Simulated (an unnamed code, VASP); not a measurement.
Ti2GaS3: VASP beside the unnamed code

```
CELL_PARAMETERS angstrom
3.32538 0.00000 0.00000
-1.66269 2.87987 0.00000
0.00000 0.00000 10.82317
ATOMIC_POSITIONS crystal
Ti 0.00000 0.00000 0.34857
Ti 0.00000 0.00000 0.65143
Ga 0.00000 0.00000 0.00000
S 0.33333 0.66667 0.21128
S 0.33333 0.66667 0.50000
S 0.33333 0.66667 0.78872
```

Alike in both runs: functional PBE; k mesh 12 × 12 × 4; occupations gaussian, width 0.1 eV; no spin polarisation.

The unnamed code relaxed the structure, and its values are those at the end. VASP's run is a single point on that final structure, the one shown.

|  | VASP | unnamed code |
| --- | --- | --- |
| version | VASP 6.6.1 | unnamed code |
| potentials or method | VASP PAW PBE potentials, release 64 (Ti_sv, Ga_d, S) | scalar-relativistic, plane waves, PAW |
| plane-wave cutoff (eV) | 520 | 420 |
| valence electrons in the cell | 55 | 55 |

```csv
,VASP,unnamed code,unnamed code less VASP
gap on the k mesh at the Fermi level (eV),none,none,-
pressure (GPa),0.0,0.0,-0.01
rms of the force components (eV/Å),0.006,0.004,-0.0019
```

A gap of «none» marks a metal or a gap that the smearing closes.

Cost of the runs:

|  | VASP | unnamed code |
| --- | --- | --- |
| wall time | not given | 86 s |
| run on | 1 core | 1 thread |
| processor | AMD EPYC 9R45 (Zen 5) | Intel Xeon at 2.7 GHz |
| launch command | `mpirun -np 1 vasp_std > vasp.out` | `dft run input.yaml --threads 1 --pin off --max-ram 2560MiB --backend cpu --events-out ev --progress --plain --runs-dir out` |

Each run was timed once on a host shared with other jobs, which can slow it. The unnamed code's time covers its whole relaxation, of 5 steps. The unnamed code was a development build. These times show the scale of the cost.
